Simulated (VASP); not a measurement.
# Au (P6_3/mmc) in VASP: notebook

The runs below take Au through single point, with PBEsol.

Program: VASP 6.6.1. These are calculated values, not measurements. Logs are shortened: lines on timing, memory, paths and dates and some standing lists are left out, and cuts for length are marked.

## (1) The cell of the first run

Symmetry: P6_3/mmc, No. 194, hexagonal system. The conventional cell has a = 2.900 Å, b = 2.900 Å, c = 4.880 Å, α = 90.00°, β = 90.00°, γ = 120.00°. Au (site symmetry -6m2) has 12 Au at 2.90 to 2.96 Å within 3.8 Å.

This isn't the form of Au at room conditions, which is fcc.

## (2) Single point, PBEsol

The input, INCAR:

```
SYSTEM = Au
PREC = Accurate ; ENCUT = 500
EDIFF = 1E-6 ; ISMEAR = 1
SIGMA = 0.1 ; LREAL = .False.
LASPH = .True. ; NELM = 120
ALGO = Normal ; ISIF = 2
LWAVE = .False. ; LCHARG = .False.
GGA = PS ; NBANDS = 18
GGA_COMPAT = .False.
```

The input, KPOINTS:

```
regular mesh
0
Gamma
  12 12 6
  0 0 0
```

The input, POSCAR:

```
Au
1.0
    2.9000000000      0.0000000000      0.0000000000
   -1.4500000000      2.5114740000      0.0000000000
    0.0000000000      0.0000000000      4.8800000000
Au
2
Direct
    0.3333333333      0.6666666667      0.7500000000
    0.6666666667      0.3333333333      0.2500000000
```

Potentials or basis: VASP PAW PBE potentials, release 64 (Au).

Started as:

```console
> cat potpaw_PBE.64/Au/POTCAR > POTCAR
> mpirun -np 1 vasp_std > vasp.out
```

OUTCAR:

```text
SYSTEM = Au
   PREC = Accurate
   ENCUT = 500
   EDIFF = 1E-6
   ISMEAR = 1
   LREAL = .False.
   LASPH = .True.
   NELM = 120
   ISIF = 2
   GGA = PS

 ion  position               nearest neighbor table
   1  0.333  0.667  0.750-   2 2.96   2 2.96   2 2.96   2 2.96   2 2.96   2 2.96
   2  0.667  0.333  0.250-   1 2.96   1 2.96   1 2.96   1 2.96   1 2.96   1 2.96

  LATTYP: Found a hexagonal cell.
 ALAT       =     2.9000000000
 C/A-ratio  =     1.6827586207

  Lattice vectors:

 A1 = (   2.9000000000,   0.0000000000,   0.0000000000)
 A2 = (  -1.4500000000,   2.5114740000,   0.0000000000)
 A3 = (   0.0000000000,   0.0000000000,   4.8800000000)

Analysis of symmetry for initial positions (statically):
=====================================================================
 Subroutine PRICEL returns:
 Original cell was already a primitive cell.

 Routine SETGRP: Setting up the symmetry group for a
 hexagonal supercell.

 Subroutine GETGRP returns: Found 24 space group operations
 (whereof 12 operations were pure point group operations)
 out of a pool of 24 trial point group operations.

The static configuration has the point symmetry D_3d.
 The point group associated with its full space group is D_6h.

Analysis of symmetry for dynamics (positions and initial velocities):
=====================================================================
 Subroutine PRICEL returns:
 Original cell was already a primitive cell.

 Routine SETGRP: Setting up the symmetry group for a
 hexagonal supercell.

 Subroutine GETGRP returns: Found 24 space group operations
 (whereof 12 operations were pure point group operations)
 out of a pool of 24 trial point group operations.

The dynamic configuration has the point symmetry D_3d.
 The point group associated with its full space group is D_6h.

 Subroutine INISYM returns: Found 24 space group operations
 (whereof 12 operations are pure point group operations),
 and found     1 'primitive' translations

----------------------------------------------------------------------------------------

                                     Primitive cell

  volume of cell :      35.5424

  direct lattice vectors                    reciprocal lattice vectors
     2.900000000  0.000000000  0.000000000     0.344827586  0.199086274  0.000000000
    -1.450000000  2.511474000  0.000000000     0.000000000  0.398172547  0.000000000
     0.000000000  0.000000000  4.880000000     0.000000000  0.000000000  0.204918033

  length of vectors
     2.900000000  2.900000285  4.880000000     0.398172586  0.398172547  0.204918033

  position of ions in fractional coordinates (direct lattice)
     0.333333333  0.666666667  0.750000000
     0.666666667  0.333333333  0.250000000

  ion indices of the primitive-cell ions
   primitive index   ion index
                 1           1
                 2           2

----------------------------------------------------------------------------------------

 KPOINTS: regular mesh

Automatic generation of k-mesh.
 Grid dimensions read from file:
 generate k-points for:   12   12    6

 Generating k-lattice:

  Cartesian coordinates                     Fractional coordinates (reciprocal lattice)
     0.028735632  0.016590523  0.000000000     0.083333333  0.000000000  0.000000000
     0.000000000  0.033181046  0.000000000     0.000000000  0.083333333  0.000000000
     0.000000000  0.000000000  0.034153005     0.000000000  0.000000000  0.166666667

  Length of vectors
     0.033181049  0.033181046  0.034153005

  Shift w.r.t. Gamma in fractional coordinates (k-lattice)
     0.000000000  0.000000000  0.000000000

 Subroutine IBZKPT returns following result:
 ===========================================

 Found     76 irreducible k-points:

 Following reciprocal coordinates:
            Coordinates               Weight
  0.000000  0.000000  0.000000      1.000000
  0.083333  0.000000  0.000000      6.000000
  0.166667  0.000000  0.000000      6.000000
  0.250000  0.000000  0.000000      6.000000
  0.333333  0.000000  0.000000      6.000000
  0.416667  0.000000  0.000000      6.000000
[... 16 lines left out ...]
  0.250000  0.000000  0.166667     12.000000
  0.333333  0.000000  0.166667     12.000000
 [... further k-points ...]
   k-points           NKPTS =     76   k-points in BZ     NKDIM =     76   number of bands    NBANDS=     18
   number of dos      NEDOS =    301   number of ions     NIONS =      2
   total plane-waves  NPLWV =  20736
   dimension x,y,z NGX =    24 NGY =   24 NGZ =   36
   dimension x,y,z NGXF=    48 NGYF=   48 NGZF=   72
   ions per type =               2
   NGX,Y,Z   is equivalent  to a cutoff of  13.76, 13.76, 12.26 a.u.
   NGXF,Y,Z  is equivalent  to a cutoff of  27.52, 27.52, 24.53 a.u.
 SYSTEM =  Au
   PREC   = accura    normal or accurate (medium, high low for compatibility)
   ISTART =      0    job   : 0-new  1-cont  2-samecut
   ICHARG =      2    charge: 1-file 2-atom 10-const
   ISPIN  =      1    spin polarized calculation?
   LNONCOLLINEAR =      F non collinear calculations
   LSORBIT =      F    spin-orbit coupling
   LASPH  =      T    aspherical Exc in radial PAW
   ENCUT  =  500.0 eV  36.75 Ry    6.06 a.u.   5.29  5.29  8.90*2*pi/ulx,y,z
   NELM   =    120;   NELMIN=  2; NELMDL= -5     # of ELM steps
   EDIFF  = 0.1E-05   stopping-criterion for ELM
   LREAL  =      F    real-space projection
   EDIFFG = 0.1E-04   stopping-criterion for IOM
   NSW    =      0    number of steps for IOM
   IBRION =     -1    ionic relax: 0-MD 1-quasi-New 2-CG
   NFREE  =      0    steps in history (QN), initial steepest desc. (CG)
   ISIF   =      2    stress and relaxation
   ISYM   =      2    0-nonsym 1-usesym 2-fastsym
   POTIM  = 0.5000    time-step for ionic-motion
   TEBEG  =    0.0;   TEEND  =   0.0 temperature during run
   PSTRESS=    0.0 pullay stress
   NELECT =      22.0000    total number of electrons
   NUPDOWN=      -1.0000    fix difference up-down
   EMIN   =  10.00;   EMAX   =-10.00  energy-range for DOS
   EFERMI =   0.00;   METHOD = LEGACY
   ISMEAR =     1;   SIGMA  =   0.10  broadening in eV -4-tet -1-fermi 0-gaus
   EFERMI_NEDOS =   21; number of points for ismear=-14 and -15
   IALGO  =     38    algorithm
   IMIX   =      4    mixing-type and parameters
     AMIX     =   0.40;   BMIX     =  1.00
     AMIX_MAG =   1.60;   BMIX_MAG =  1.00
  volume/ion in A,a.u.               =      17.77       119.93
  Fermi-wavevector in a.u.,A,eV,Ry     =   1.395191  2.636528 26.484515  1.946557
  Thomas-Fermi vector in A             =   2.518667
   LORBIT       =      0    0 simple, 1 ext, 2 COOP (PROOUT), +10 PAW based schemes
   GGA     = PS    functional components
   LHFCALC =     F    Hartree Fock is set to
   AEXX    =    0.0000 exact exchange contribution
   IVDW    =     0    specifies the selected vdW correction
   LEPSILON=     F    determine dielectric tensor
   LRPA    =     F    only Hartree local field effects (RPA)
 non-spin polarized calculation
 Methfessel and Paxton  Order N= 1 SIGMA  =   0.10
  energy-cutoff  :      500.00
  volume of cell :       35.54
 maximum number of plane-waves:       916
 NGX is ok and might be reduce to    24

 number of electron      22.0000001 magnetization

 Free energy of the ion-electron system (eV)
  ---------------------------------------------------
  ext. energy  EPLUGINS =         0.00000000
  ---------------------------------------------------
  free energy    TOTEN  =        -7.78406053 eV

  energy without entropy =       -7.78228000  energy(sigma->0) =       -7.78346702

 E-fermi :   8.5362     XC(G=0): -12.6361

 val. band max:        8.5243500397   @ k =   0.5000   0.0000   0.3333
 cond. band min:       8.5369976190   @ k =   0.4167   0.0833   0.1667
 fundamental gap:      0.0126475793
 Fermi energy:         8.5362144472

 k-point     1 :       0.0000    0.0000    0.0000
  band No.  band energies     occupation
      1      -0.8909      2.00000
      2       1.5399      2.00000
      3       3.9628      2.00000
      4       4.2294      2.00000
      5       4.2294      2.00000
      6       4.5179      2.00000
[... 10 lines left out ...]
     17      26.6759      0.00000
     18      26.6759      0.00000

 k-point     2 :       0.0833    0.0000    0.0000
  band No.  band energies     occupation
      1      -0.6783      2.00000
      2       1.7148      2.00000
      3       3.8905      2.00000
      4       4.2859      2.00000
      5       4.3684      2.00000
      6       4.4493      2.00000
[... 10 lines left out ...]
     17      25.6012      0.00000
     18      26.2317      0.00000

 k-point     3 :       0.1667    0.0000    0.0000
  band No.  band energies     occupation
      1      -0.0728      2.00000
      2       2.1528      2.00000
      3       3.7117      2.00000
      4       4.2094      2.00000
      5       4.4111      2.00000
      6       4.6092      2.00000
[... 10 lines left out ...]
     17      25.0928      0.00000
     18      25.7826      0.00000

 k-point     4 :       0.2500    0.0000    0.0000
  band No.  band energies     occupation
      1       0.7973      2.00000
      2       2.4688      2.00000
      3       3.6594      2.00000
      4       3.7672      2.00000
      5       4.0613      2.00000
      6       4.6768      2.00000
[... 375 lines left out ...]
      4       4.0127      2.00000
      5       4.1421      2.00000
      6       4.6353      2.00000
[... 10 lines left out ...]
     17      24.6659      0.00000
     18      25.5182      0.00000

 k-point    23 :       0.2500    0.0000    0.1667
  band No.  band energies     occupation
      1       0.9550      2.00000
      2       2.5154      2.00000
      3       3.5121      2.00000
      4       3.8146      2.00000
      5       3.9315      2.00000
      6       4.7188      2.00000
[... 10 lines left out ...]
     17      24.4331      0.00000
     18      25.4596      0.00000

 k-point    24 :       0.3333    0.0000    0.1667
  band No.  band energies     occupation
      1       1.6365      2.00000
      2       2.4106      2.00000
      3       3.1493      2.00000
      4       3.6664      2.00000
      5       4.4059      2.00000
      6       4.5671      2.00000
[... 10 lines left out ...]
     17      22.9939      0.00000
     18      24.7551      0.00000

 [... further k-points ...]

------------------------ aborting loop because EDIFF is reached ----------------------------------------

  FORCE on cell =-STRESS in cart. coord.  units (eV):
  Direction    XX          YY          ZZ          XY          YZ          ZX
  --------------------------------------------------------------------------------------
  -------------------------------------------------------------------------------------
  Total       -1.4916412     -1.4916415     -1.2893574      0.0000000      0.0000000      0.0000000
  in kB      -67.2401127    -67.2401303    -58.1215786      0.0000000      0.0000000      0.0000000
  external PRESSURE =     -64.2006072 kB  Pullay stress =       0.0000000 kB

 VOLUME and BASIS-vectors are now :
 -----------------------------------------------------------------------------
  energy-cutoff  :      500.00
  volume of cell :       35.54
      direct lattice vectors                 reciprocal lattice vectors
     2.900000000  0.000000000  0.000000000     0.344827586  0.199086274  0.000000000
    -1.450000000  2.511474000  0.000000000     0.000000000  0.398172547  0.000000000
     0.000000000  0.000000000  4.880000000     0.000000000  0.000000000  0.204918033

 POSITION                                       TOTAL-FORCE (eV/Angst)
 -----------------------------------------------------------------------------------
     -0.00000      1.67432      3.66000        -0.000000      0.000000      0.000000
      1.45000      0.83716      1.22000         0.000000     -0.000000      0.000000
 -----------------------------------------------------------------------------------
    total drift:                               -0.000000      0.000000     -0.000000

  FREE ENERGIE OF THE ION-ELECTRON SYSTEM (eV)
  ---------------------------------------------------
  free  energy   TOTEN  =        -7.7840605281 eV

  energy  without entropy=       -7.7822800001  energy(sigma->0) =       -7.78346702
```

Wall time 37 s (1 thread of Intel Xeon (Emerald Rapids), shared host); peak memory 0.18 GiB.

What came out:

```yaml
Free_energy: -7.7841 eV
Pressure: -6.4 GPa
Band_gap_on_the_k_mesh: zero (bands 11 and 12 overlap by 6.61 eV)
```

Caveat: the cell stands under tension; the PAW data sets were made with another functional, which shifts forces and pressure a little; spin-orbit coupling is left out, which moves the levels of the heavy elements.

(Part 1 of 2 ends here.)
